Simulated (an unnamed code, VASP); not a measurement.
# One calculation of V, two programs

INCAR

```
SYSTEM = V
ALGO = Normal
EDIFF = 1E-6
ENCUT = 520
ISIF = 2
ISMEAR = 1
LASPH = .True.
LCHARG = .False.
LREAL = .False.
LWAVE = .False.
NBANDS = 12
NELM = 80
PREC = Accurate
SIGMA = 0.1
```

Contents of KPOINTS:

```
k-points
0
Gamma
  15 15 15
  0 0 0
```

POSCAR

```
V
1.0
   -1.4636513664      1.4636513664      1.4636513664
    1.4636513664     -1.4636513664      1.4636513664
    1.4636513664      1.4636513664     -1.4636513664
V
1
Direct
    0.0000000000      0.0000000000      0.0000000000
```

Input for the unnamed code:

```yaml
crystal:
  lattice:
    - [-1.4636513664, 1.4636513664, 1.4636513664]
    - [1.4636513664, -1.4636513664, 1.4636513664]
    - [1.4636513664, 1.4636513664, -1.4636513664]
  atoms:
    - { symbol: V, position: [0.0, 0.0, 0.0] }
hamiltonian:
  xc: lda
  pseudopotentials:
    kind: paw
    paw:
      V: "pseudopotentials/V.paw"
basis:
  ecutwfc: 420
  fft_grid_basis: typed
kpoints:
  mp_grid: { grid: [15, 15, 15], shift: [0, 0, 0] }
magnetization:
  spin_polarized: false
scf:
  occupations: { method: methfessel_paxton, width: 0.1 }
  lower_state_search: "off"
output:
  stress: true
  write_density: true
  write_potential: true
  elf: true
  volumetric_format: npy
```

Alike in both runs: task single point; functional LDA; k mesh 15 × 15 × 15; occupations methfessel-paxton of order 1, width 0.1 eV; no spin polarisation.

|  | VASP | unnamed code |
| --- | --- | --- |
| version | VASP 6.6.1 | unnamed code |
| potentials or method | VASP PAW LDA potentials, release 64 (V_sv), cutoff 520 eV | plane waves (420 eV) with PAW, scalar-relativistic |
| valence electrons in the cell | 13 | 13 |

VASP gave:

```
pressure (GPa) : 0.2
```

Problem. What did the unnamed code give for the same quantities?

Solution. Pressure (GPa): -0.3.

LDA's correlation is that of Perdew and Zunger in VASP and of Perdew and Wang (1992) in the unnamed code.

Cost of the runs:

|  | unnamed code | VASP |
| --- | --- | --- |
| wall time | 0.8 s | not given |
| run on | 2 threads | 1 core |
| processor | Arm Neoverse V2 | Intel Xeon 6975P-C |
| launch command | `dft run input.yaml --threads 2 --pin off --max-ram 5120MiB --backend cpu --events-out ev --progress --plain --runs-dir out` | `mpirun -np 1 vasp_std > vasp.out` |

Each time is that of a single run on a shared host, so it is rough. A time includes anything else that the run computed. The unnamed code was a development build. These times show the scale of the cost.
